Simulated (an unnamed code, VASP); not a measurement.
TiN in VASP and in the unnamed code

POSCAR

```
TiN
1.0
    0.0000000000      2.1167143869      2.1167143869
    2.1167143869      0.0000000000      2.1167143869
    2.1167143869      2.1167143869      0.0000000000
Ti N
1 1
Direct
    0.0000000000      0.0000000000      0.0000000000
    0.5000000000      0.5000000000      0.5000000000
```

INCAR.step1

```
SYSTEM = TiN
ALGO = Normal
EDIFF = 1E-4
ENCUT = 600
GGA = PE
ISMEAR = -1
LASPH = .True.
LCHARG = .False.
LREAL = .False.
LWAVE = .True.
NELM = 60
PREC = Accurate
SIGMA = 0.15
```

The input INCAR.step2:

```
SYSTEM = TiN
ALGO = Normal
EDIFF = 1E-7
EDIFFG = -0.001
ENCUT = 600
IBRION = 2
ISIF = 3
ISMEAR = -1
ISTART = 1
LASPH = .True.
LCHARG = .False.
LMIXTAU = .True.
LREAL = .False.
LWAVE = .False.
METAGGA = R2SCAN
NELM = 60
NSW = 80
PREC = Accurate
SIGMA = 0.15
```

The input KPOINTS:

```
k-points
0
Gamma
  16 16 16
  0 0 0
```

Input for the unnamed code:

```yaml
crystal:
  lattice:
    - [0.0, 2.1167143885, 2.1167143885]
    - [2.1167143885, 0.0, 2.1167143885]
    - [2.1167143885, 2.1167143885, 0.0]
  atoms:
    - { symbol: Ti, position: [0.0, 0.0, 0.0] }
    - { symbol: "N", position: [0.5, 0.5, 0.5] }
basis:
  ecutwfc: 500
kpoints:
  mp_grid: { grid: [16, 16, 16] }
hamiltonian:
  xc: r2scan
  pseudopotentials: { kind: paw, paw: { folder: soft_1 } }
scf:
  occupations: { method: fermi_dirac, width: 0.15 }
output:
  forces: true
  stress: true
  eigenvalues: true
relax:
  adjacent_minimum: "off"
  f_tol: 0.001
  max_steps: 60
  cell: { stress_tol: 0.01 }
```

Alike in both runs: task relaxation of cell and atoms; functional r2SCAN; k mesh 16 × 16 × 16; occupations fermi-dirac, width 0.15 eV; no spin polarisation.

```csv
,VASP,unnamed code
version,VASP 6.6.1,unnamed code
potentials or method,"VASP PAW PBE potentials, release 64 (Ti_sv, N)","scalar-relativistic, plane waves, PAW"
plane-wave cutoff (eV),600,500
valence electrons in the cell,17,17
```

The unnamed code gave:

| Item | Value |
| --- | --- |
| gap on the k mesh at the Fermi level, each at its own relaxed structure (eV) | none |
| relaxed volume (Å³/atom) | 9.49 |
| relaxed length of the cell vector where the two differ most in proportion (Å) | 2.995 |

Problem. What did VASP give for the same quantities?

Solution. gap on the k mesh at the Fermi level, each at its own relaxed structure (eV): none; relaxed volume (Å³/atom): 9.54; relaxed length of the cell vector where the two differ most in proportion (Å): 2.999.

VASP's potentials were made for PBE, not for r2SCAN. A gap of «none» marks a metal or a gap that the smearing closes.

Cost of the runs:

- unnamed code: 6.4 s of wall time on 4 threads of an Arm Neoverse V2, started by `dft run input.yaml --threads 4 --pin off --max-ram 10240MiB --backend cpu --events-out ev --progress --plain --runs-dir out`.

Each run was timed once on a host shared with other jobs, which can slow it. The unnamed code's time covers its whole relaxation, of 4 steps. The unnamed code was a development build. These times show the scale of the cost.
